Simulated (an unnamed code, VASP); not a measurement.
BaS: VASP beside the unnamed code

```
Ba S
1.0
     0.00000    3.21180    3.21180
     3.21180    0.00000    3.21180
     3.21180    3.21180    0.00000
Ba S
1 1
Cartesian
  0.0000 0.0000 0.0000
  3.2118 3.2118 3.2118
```

Alike in both runs: task single point; functional PBE; k mesh 8 × 8 × 8; occupations fermi-dirac, width 0.02 eV; no spin polarisation.

```csv
,VASP,unnamed code
version,VASP 6.6.1,unnamed code
potentials or method,"VASP PAW PBE potentials, release 64 (Ba_sv, S)","plane waves, PAW"
plane-wave cutoff (eV),520,420
valence electrons in the cell,16,16
```

```csv
,VASP,unnamed code,unnamed code less VASP
gap on the k mesh at the Fermi level (eV),2.13,2.23,+0.095
pressure (GPa),0.6,0.1,-0.55
```

With one functional, cell and mesh, what is left measures potentials, basis and numerics.

Spin-orbit coupling is off throughout.

Time and hardware:

- unnamed code: 2.1 s of wall time on 2 threads of an Arm Neoverse V1, started by `dft run input.yaml --threads 2 --pin off --max-ram 2211MiB --backend cpu --events-out ev --progress --plain --runs-dir out`.

Each time is that of a single run on a host shared with other jobs, which can slow it. A time includes anything else that the run computed. The unnamed code was a development build.
